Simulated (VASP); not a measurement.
Hf7SiO15 (a cell with a defect), 23 atoms in the cell. The cell holds a defect, 23 atoms: a = 7.471 Å, b = 6.784 Å, c = 7.336 Å, α = 63.75°, β = 65.72°, γ = 61.72°. 

| Quantity | Value |
| --- | --- |
| Program | VASP 6.6.1 |
| Task | single point |
| Functional | PBE |
| Potentials or basis | VASP PAW PBE potentials, release 64 (Hf_pv, Si, O) |
| Cutoff | 520 eV |
| k mesh | 1 × 1 × 1, shifted |
| Occupations | fermi-dirac, width 0.01 eV |
| Spin | no spin polarisation |
| Dipole correction | no |
| Further INCAR settings | ALGO = Normal; EDIFF = 1e-06; NBANDS = 99 |

Potentials or basis: VASP PAW PBE potentials, release 64 (Hf_pv, Si, O).

The run is started by

```console
$ cat potpaw_PBE.64/Hf_pv/POTCAR potpaw_PBE.64/Si/POTCAR potpaw_PBE.64/O/POTCAR > POTCAR
$ mpirun -np 1 vasp_std > vasp.out
```

Hardware: 1 thread of Intel(R) Xeon(R) Processor (Emerald Rapids) (shared host).

Task: How long does it take, and how much memory?

Result: Run time: 2.8 min on 1 thread of Intel(R) Xeon(R) Processor (Emerald Rapids) (shared host), peak memory 0.41 GiB. Counts: scf iterations 16, k points 2.
